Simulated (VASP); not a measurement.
A run of VASP 6.6.1:

Contents of INCAR:

```
PREC     = Accurate       # precision mode
ENCUT    = 600            # plane-wave cutoff, eV
EDIFF    = 1E-7           # SCF threshold, eV
ISMEAR   = 0              # smearing method
SIGMA    = 0.1            # smearing width, eV
LREAL    = False          # projectors in reciprocal space
LASPH    = True           # aspherical terms in the spheres
NELM     = 120            # most SCF steps
ALGO     = Normal         # electronic algorithm
ISIF     = 3              # what is computed and relaxed
LWAVE    = False          # write WAVECAR
LCHARG   = False          # write CHGCAR
GGA      = PE             # functional
IBRION   = 2              # ionic algorithm
NSW      = 100            # ionic steps
EDIFFG   = -0.01          # ionic threshold
GGA_COMPAT= False        
NELMIN   = 4
```

File KPOINTS:

```
Automatic mesh
0
Gamma
  12 12 4
```

File POSCAR:

```
Ge2Sb2O
1.0
    3.3746837814      0.0000000000      0.0000000000
    0.0000000000      3.3746837814      0.0000000000
    0.0000000000      0.0000000000      9.2538309985
Ge Sb O
2 2 1
Direct
    0.5000000000      0.5000000000      0.2166801045
    0.5000000000      0.5000000000      0.7833198955
    0.0000000000      0.0000000000      0.0000000000
    0.0000000000      0.0000000000      0.5000000000
    0.5000000000      0.5000000000      0.5000000000
```

Potentials or basis: VASP PAW PBE potentials, release 64 (Ge_d, Sb, O).

Run with:

```sh
$ cat potpaw_PBE.64/Ge_d/POTCAR potpaw_PBE.64/Sb/POTCAR potpaw_PBE.64/O/POTCAR > POTCAR
$ mpirun -np 1 vasp_std > vasp.out
```

Hardware: 1 thread of Oxide Virtual Turin-like Processor (shared host).

Problem. How long does it take, and how much memory?

Solution. It took 40 min on 1 thread of Oxide Virtual Turin-like Processor, with other jobs on the host, peak memory 0.42 GiB. Counts: scf iterations 114, k points 84, ion steps 14.
